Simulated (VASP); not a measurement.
# Sn4Se3 in VASP: a series of runs

Runs on Sn4Se3. Level: PBE. Tasks: single point.

Everything below comes from runs of VASP 6.6.1. Logs are shortened: lines on timing, memory, paths and dates and some standing lists are left out, and cuts for length are marked.

## (1) The cell of the first run

The cell holds a slab with vacuum, 7 atoms: a = 4.286 Å, b = 4.286 Å, c = 25.499 Å, α = 90.00°, β = 90.00°, γ = 120.00°.

## (2) Single point, PBE

Contents of INCAR:

```
ALGO = Fast ; DIPOL = 0.5 0.5 0.500
EDIFF = 1E-6 ; ENCUT = 520
GGA = PE ; IDIPOL = 3
ISIF = 2 ; ISMEAR = 0
LASPH = T ; LCHARG = F
LDIPOL = T ; LREAL = F
LWAVE = F ; NBANDS = 46
NELM = 100 ; PREC = Accurate
SIGMA = 0.05
```

Contents of KPOINTS:

```
k-points
0
Gamma
  9 9 1
```

Contents of POSCAR:

```
Sn4Se3
1.0
    4.2862138182      0.0000000000      0.0000000000
   -2.1431069091      3.7119700526      0.0000000000
    0.0000000000      0.0000000000     25.4990367830
Sn Se
4 3
Direct
    0.6666666667      0.3333333333      0.2941287572
    0.3333333333      0.6666666667      0.4313762524
    0.0000000000      0.0000000000      0.5686237476
    0.6666666667      0.3333333333      0.7058712428
    0.0000000000      0.0000000000      0.3627525048
    0.6666666667      0.3333333333      0.5000000000
    0.3333333333      0.6666666667      0.6372474952
```

Potentials or basis: VASP PAW PBE potentials, release 64 (Sn_d, Se).

Command:

```sh
cat potpaw_PBE.64/Sn_d/POTCAR potpaw_PBE.64/Se/POTCAR > POTCAR
mpirun -np 1 vasp_std > vasp.out
```

OUTCAR:

```text
EDIFF = 1E-6
   ENCUT = 520
   GGA = PE
   ISIF = 2
   ISMEAR = 0
   LASPH = T
   LREAL = F
   NELM = 100
   PREC = Accurate

 ion  position               nearest neighbor table
   1  0.667  0.333  0.294-   5 3.03   5 3.03   5 3.03
   2  0.333  0.667  0.431-   6 3.03   5 3.03   6 3.03   5 3.03   5 3.03   6 3.03
   3  0.000  0.000  0.569-   6 3.03   7 3.03   7 3.03   6 3.03   6 3.03   7 3.03
   4  0.667  0.333  0.706-   7 3.03   7 3.03   7 3.03
   5  0.000  0.000  0.363-   1 3.03   2 3.03   2 3.03   1 3.03   1 3.03   2 3.03
   6  0.667  0.333  0.500-   2 3.03   3 3.03   2 3.03   3 3.03   3 3.03   2 3.03
   7  0.333  0.667  0.637-   4 3.03   3 3.03   4 3.03   3 3.03   3 3.03   4 3.03

  LATTYP: Found a hexagonal cell.
 ALAT       =     4.2862138182
 C/A-ratio  =     5.9490818388

  Lattice vectors:

 A1 = (   4.2862138182,   0.0000000000,   0.0000000000)
 A2 = (  -2.1431069091,   3.7119700526,   0.0000000000)
 A3 = (   0.0000000000,   0.0000000000,  25.4990367830)

Analysis of symmetry for initial positions (statically):
=====================================================================
 Subroutine PRICEL returns:
 Original cell was already a primitive cell.

 Routine SETGRP: Setting up the symmetry group for a
 hexagonal supercell.

 Subroutine GETGRP returns: Found 12 space group operations
 (whereof  6 operations were pure point group operations)
 out of a pool of 24 trial point group operations.

The static configuration has the point symmetry C_3v.
 The point group associated with its full space group is D_3d.

Analysis of symmetry for dynamics (positions and initial velocities):
=====================================================================
 Subroutine PRICEL returns:
 Original cell was already a primitive cell.

 Routine SETGRP: Setting up the symmetry group for a
 hexagonal supercell.

 Subroutine GETGRP returns: Found 12 space group operations
 (whereof  6 operations were pure point group operations)
 out of a pool of 24 trial point group operations.

The dynamic configuration has the point symmetry C_3v.
 The point group associated with its full space group is D_3d.

 Subroutine INISYM returns: Found 12 space group operations
 (whereof  6 operations are pure point group operations),
 and found     1 'primitive' translations

----------------------------------------------------------------------------------------

                                     Primitive cell

  volume of cell :     405.6973

  direct lattice vectors                    reciprocal lattice vectors
     4.286213818  0.000000000  0.000000000     0.233306140  0.134699363  0.000000000
    -2.143106909  3.711970053  0.000000000     0.000000000  0.269398725  0.000000000
     0.000000000  0.000000000 25.499036783     0.000000000  0.000000000  0.039217168

  length of vectors
     4.286213818  4.286213818 25.499036783     0.269398725  0.269398725  0.039217168

  position of ions in fractional coordinates (direct lattice)
     0.666666667  0.333333333  0.294128757
     0.333333333  0.666666667  0.431376252
     0.000000000  0.000000000  0.568623748
     0.666666667  0.333333333  0.705871243
     0.000000000  0.000000000  0.362752505
     0.666666667  0.333333333  0.500000000
     0.333333333  0.666666667  0.637247495

  ion indices of the primitive-cell ions
   primitive index   ion index
                 1           1
                 2           2
                 3           3
                 4           4
                 5           5
                 6           6
                 7           7

----------------------------------------------------------------------------------------

 KPOINTS: k-points

Automatic generation of k-mesh.
 Grid dimensions read from file:
 generate k-points for:    9    9    1

 Generating k-lattice:

  Cartesian coordinates                     Fractional coordinates (reciprocal lattice)
     0.025922904  0.014966596  0.000000000     0.111111111  0.000000000  0.000000000
     0.000000000  0.029933192  0.000000000     0.000000000  0.111111111  0.000000000
     0.000000000  0.000000000  0.039217168     0.000000000  0.000000000  1.000000000

  Length of vectors
     0.029933192  0.029933192  0.039217168

  Shift w.r.t. Gamma in fractional coordinates (k-lattice)
     0.000000000  0.000000000  0.000000000

 Subroutine IBZKPT returns following result:
 ===========================================

 Found     12 irreducible k-points:

 Following reciprocal coordinates:
            Coordinates               Weight
  0.000000  0.000000  0.000000      1.000000
  0.111111  0.000000  0.000000      6.000000
  0.222222  0.000000  0.000000      6.000000
  0.333333  0.000000  0.000000      6.000000
  0.444444  0.000000  0.000000      6.000000
  0.111111  0.111111  0.000000      6.000000
  0.222222  0.111111  0.000000     12.000000
  0.333333  0.111111  0.000000     12.000000
  0.444444  0.111111  0.000000      6.000000
  0.222222  0.222222  0.000000      6.000000
  0.333333  0.222222  0.000000     12.000000
  0.333333  0.333333  0.000000      2.000000
   k-points           NKPTS =     12   k-points in BZ     NKDIM =     12   number of bands    NBANDS=     46
   number of dos      NEDOS =    301   number of ions     NIONS =      7
   total plane-waves  NPLWV = 196608
   dimension x,y,z NGX =    32 NGY =   32 NGZ =  192
   dimension x,y,z NGXF=    64 NGYF=   64 NGZF=  384
   ions per type =               4   3
   NGX,Y,Z   is equivalent  to a cutoff of  12.41, 12.41, 12.52 a.u.
   NGXF,Y,Z  is equivalent  to a cutoff of  24.82, 24.82, 25.04 a.u.
 SYSTEM =  unknown system
   PREC   = accura    normal or accurate (medium, high low for compatibility)
   ISTART =      0    job   : 0-new  1-cont  2-samecut
   ICHARG =      2    charge: 1-file 2-atom 10-const
   ISPIN  =      1    spin polarized calculation?
   LNONCOLLINEAR =      F non collinear calculations
   LSORBIT =      F    spin-orbit coupling
   LASPH  =      T    aspherical Exc in radial PAW
   ENCUT  =  520.0 eV  38.22 Ry    6.18 a.u.   7.97  7.97 47.41*2*pi/ulx,y,z
   NELM   =    100;   NELMIN=  2; NELMDL= -5     # of ELM steps
   EDIFF  = 0.1E-05   stopping-criterion for ELM
   LREAL  =      F    real-space projection
   EDIFFG = 0.1E-04   stopping-criterion for IOM
   NSW    =      0    number of steps for IOM
   IBRION =     -1    ionic relax: 0-MD 1-quasi-New 2-CG
   NFREE  =      0    steps in history (QN), initial steepest desc. (CG)
   ISIF   =      2    stress and relaxation
   ISYM   =      2    0-nonsym 1-usesym 2-fastsym
   POTIM  = 0.5000    time-step for ionic-motion
   TEBEG  =    0.0;   TEEND  =   0.0 temperature during run
   PSTRESS=    0.0 pullay stress
   NELECT =      74.0000    total number of electrons
   NUPDOWN=      -1.0000    fix difference up-down
   EMIN   =  10.00;   EMAX   =-10.00  energy-range for DOS
   EFERMI =   0.00;   METHOD = LEGACY
   ISMEAR =     0;   SIGMA  =   0.05  broadening in eV -4-tet -1-fermi 0-gaus
   EFERMI_NEDOS =   21; number of points for ismear=-14 and -15
   IALGO  =     68    algorithm
   IMIX   =      4    mixing-type and parameters
     AMIX     =   0.40;   BMIX     =  1.00
     AMIX_MAG =   1.60;   BMIX_MAG =  1.00
  volume/ion in A,a.u.               =      57.96       391.11
  Fermi-wavevector in a.u.,A,eV,Ry     =   0.928435  1.754487 11.728100  0.861991
  Thomas-Fermi vector in A             =   2.054611
   LORBIT       =      0    0 simple, 1 ext, 2 COOP (PROOUT), +10 PAW based schemes
   GGA     = PE    functional components
   LHFCALC =     F    Hartree Fock is set to
   AEXX    =    0.0000 exact exchange contribution
   IVDW    =     0    specifies the selected vdW correction
   LEPSILON=     F    determine dielectric tensor
   LRPA    =     F    only Hartree local field effects (RPA)
 non-spin polarized calculation
 RMM-DIIS sequential band-by-band and
 Gauss-broadening in eV      SIGMA  =   0.05
  energy-cutoff  :      520.00
  volume of cell :      405.70
 maximum number of plane-waves:     10974
 NGX is ok and might be reduce to    32

 number of electron      74.0000008 magnetization

 dipolmoment           0.000000      0.000000     -0.000002 electrons x Angstroem

 Free energy of the ion-electron system (eV)
  ---------------------------------------------------
  ext. energy  EPLUGINS =         0.00000000
  ---------------------------------------------------
  free energy    TOTEN  =       -26.67928692 eV

  energy without entropy =      -26.66866639  energy(sigma->0) =      -26.67397665

 E-fermi :   1.2224     XC(G=0):  -5.3618

 val. band max:        1.1779011560   @ k =   0.2222   0.0000   0.0000
 cond. band min:       1.2370853321   @ k =   0.3333   0.1111   0.0000
 fundamental gap:      0.0591841761
 Fermi energy:         1.2224058478

 k-point     1 :       0.0000    0.0000    0.0000
  band No.  band energies     occupation
      1     -21.0379      2.00000
      2     -21.0379      2.00000
      3     -21.0300      2.00000
      4     -21.0300      2.00000
      5     -21.0300      2.00000
      6     -21.0300      2.00000
[... 38 lines left out ...]
     45       3.6816      0.00000
     46       3.7838      0.00000

 k-point     2 :       0.1111    0.0000    0.0000
  band No.  band energies     occupation
      1     -21.0373      2.00000
      2     -21.0372      2.00000
      3     -21.0310      2.00000
      4     -21.0309      2.00000
      5     -21.0301      2.00000
      6     -21.0301      2.00000
[... 38 lines left out ...]
     45       3.6699      0.00000
     46       3.9884      0.00000

 k-point     3 :       0.2222    0.0000    0.0000
  band No.  band energies     occupation
      1     -21.0358      2.00000
      2     -21.0358      2.00000
      3     -21.0333      2.00000
      4     -21.0333      2.00000
      5     -21.0305      2.00000
      6     -21.0305      2.00000
[... 38 lines left out ...]
     45       3.7886      0.00000
     46       4.3848      0.00000

 k-point     4 :       0.3333    0.0000    0.0000
  band No.  band energies     occupation
      1     -21.0368      2.00000
      2     -21.0368      2.00000
      3     -21.0340      2.00000
      4     -21.0340      2.00000
      5     -21.0310      2.00000
      6     -21.0310      2.00000
[... 332 lines left out ...]
     45       4.0709      0.00000
     46       4.8116      0.00000

 k-point    11 :       0.3333    0.2222    0.0000
  band No.  band energies     occupation
      1     -21.0377      2.00000
      2     -21.0377      2.00000
      3     -21.0329      2.00000
      4     -21.0328      2.00000
      5     -21.0317      2.00000
      6     -21.0317      2.00000
[... 38 lines left out ...]
     45       4.2486      0.00000
     46       4.6660      0.00000

 k-point    12 :       0.3333    0.3333    0.0000
  band No.  band energies     occupation
      1     -21.0376      2.00000
      2     -21.0376      2.00000
      3     -21.0335      2.00000
      4     -21.0335      2.00000
      5     -21.0310      2.00000
      6     -21.0310      2.00000
[... 38 lines left out ...]
     45       3.8508      0.00000
     46       4.9405      0.00000

------------------------ aborting loop because EDIFF is reached ----------------------------------------

 vacuum level on the upper side and lower side of the slab       (xc-potential included)        -0.157        -0.157

  FORCE on cell =-STRESS in cart. coord.  units (eV):
  Direction    XX          YY          ZZ          XY          YZ          ZX
  --------------------------------------------------------------------------------------
  -------------------------------------------------------------------------------------
  Total       -3.8675329     -3.8675329     -0.4567096      0.0000000      0.0000000      0.0000000
  in kB      -15.2736394    -15.2736394     -1.8036351      0.0000000      0.0000000      0.0000000
  external PRESSURE =     -10.7836379 kB  Pullay stress =       0.0000000 kB

 VOLUME and BASIS-vectors are now :
 -----------------------------------------------------------------------------
  energy-cutoff  :      520.00
  volume of cell :      405.70
      direct lattice vectors                 reciprocal lattice vectors
     4.286213818  0.000000000  0.000000000     0.233306140  0.134699363  0.000000000
    -2.143106909  3.711970053  0.000000000     0.000000000  0.269398725  0.000000000
     0.000000000  0.000000000 25.499036783     0.000000000  0.000000000  0.039217168

 POSITION                                       TOTAL-FORCE (eV/Angst)
 -----------------------------------------------------------------------------------
      2.14311      1.23732      7.50000         0.000000     -0.000000      0.294208
     -0.00000      2.47465     10.99968         0.000000     -0.000000      0.189891
      0.00000      0.00000     14.49936        -0.000000     -0.000000     -0.189891
      2.14311      1.23732     17.99904        -0.000000      0.000000     -0.294208
      0.00000      0.00000      9.24984         0.000000      0.000000     -0.477448
      2.14311      1.23732     12.74952         0.000000      0.000000     -0.000000
     -0.00000      2.47465     16.24920        -0.000000     -0.000000      0.477448
 -----------------------------------------------------------------------------------
    total drift:                               -0.000000      0.000000     -0.000077

  FREE ENERGIE OF THE ION-ELECTRON SYSTEM (eV)
  ---------------------------------------------------
  free  energy   TOTEN  =       -26.6792869168 eV

  energy  without entropy=      -26.6686663870  energy(sigma->0) =      -26.67397665

 vacuum level on the upper side and lower side of the slab         4.601         4.601
```

Run time: 6 min. Hardware: 1 thread of Oxide Virtual Turin-like, shared host; peak memory 0.51 GiB.

Results:

| Quantity | Value |
| --- | --- |
| Free energy | -26.6793 eV |
| Largest force | 0.477 eV/Å |
| Band gap on the k mesh | zero (bands 37 and 38 overlap by 0.35 eV) |

Forces on the atoms (eV/Å):
```
Sn   0.000  0.000  0.294
Sn   0.000  0.000  0.190
Sn   0.000  0.000 -0.190
Sn   0.000  0.000 -0.294
Se   0.000  0.000 -0.477
Se   0.000  0.000  0.000
Se   0.000  0.000  0.477
```

Caveat: spin-orbit coupling is left out, which moves the levels of the heavy elements.

## (3) Single point, PBE

Contents of INCAR:

```
PREC = Accurate
ENCUT = 520
EDIFF = 1E-7
ISMEAR = 0
SIGMA = 0.05
LREAL = F
LASPH = T
NELM = 60
ALGO = Fast
ISIF = 2
LWAVE = F
LCHARG = F
LDIPOL = T
IDIPOL = 3
DIPOL = 0.5 0.5 0.500
GGA = PE
NBANDS = 46
```

Contents of KPOINTS:

```
regular mesh
0
Gamma
  9 9 1
```

Contents of POSCAR:

```
Sn4Se3
1.0
    4.2862138182      0.0000000000      0.0000000000
   -2.1431069091      3.7119700526      0.0000000000
    0.0000000000      0.0000000000     25.4990367830
Sn Se
4 3
Direct
    0.6666666667      0.3333333333      0.2944050363
    0.3333333333      0.6666666667      0.4316026774
    0.0000000000      0.0000000000      0.5683973253
    0.6666666667      0.3333333333      0.7055949491
    0.0000000000      0.0000000000      0.3550513301
    0.6666666667      0.3333333333      0.5000000035
    0.3333333333      0.6666666667      0.6449486783
```

Potentials or basis: VASP PAW PBE potentials, release 64 (Sn_d, Se).

Command:

```sh
cat potpaw_PBE.64/Sn_d/POTCAR potpaw_PBE.64/Se/POTCAR > POTCAR
mpirun -np 1 vasp_std > vasp.out
```

Wall time 5.8 min (1 thread of Oxide Virtual Turin-like, shared host); peak memory 0.53 GiB.

Results (log left out):

```yaml
Free_energy: -26.7767 eV
Largest_force: 0.008 eV/Å
Band_gap_on_the_k_mesh: zero (bands 37 and 38 overlap by 0.33 eV)
```

Forces in eV/Å, atoms in the order of the input:
```
Sn   0.000  0.000 -0.008
Sn   0.000  0.000  0.005
Sn   0.000  0.000 -0.005
Sn   0.000  0.000  0.008
Se   0.000  0.000  0.000
Se   0.000  0.000  0.000
Se   0.000  0.000  0.000
```

Levels at points of the mesh, in eV from the Fermi level:
| k point | band 34 | band 35 | band 36 | band 37 | band 38 | band 39 | band 40 | band 41 |
| --- | --- | --- | --- | --- | --- | --- | --- | --- |
| (0.00, 0.00, 0.00) | -2.59 | -1.87 | -0.97 | -0.71 | 0.10 | 0.84 | 0.84 | 1.27 |

Caveat: spin-orbit coupling is left out, which moves the levels of the heavy elements.

The gap in the log of VASP goes by the Fermi energy; the results here count the filled bands.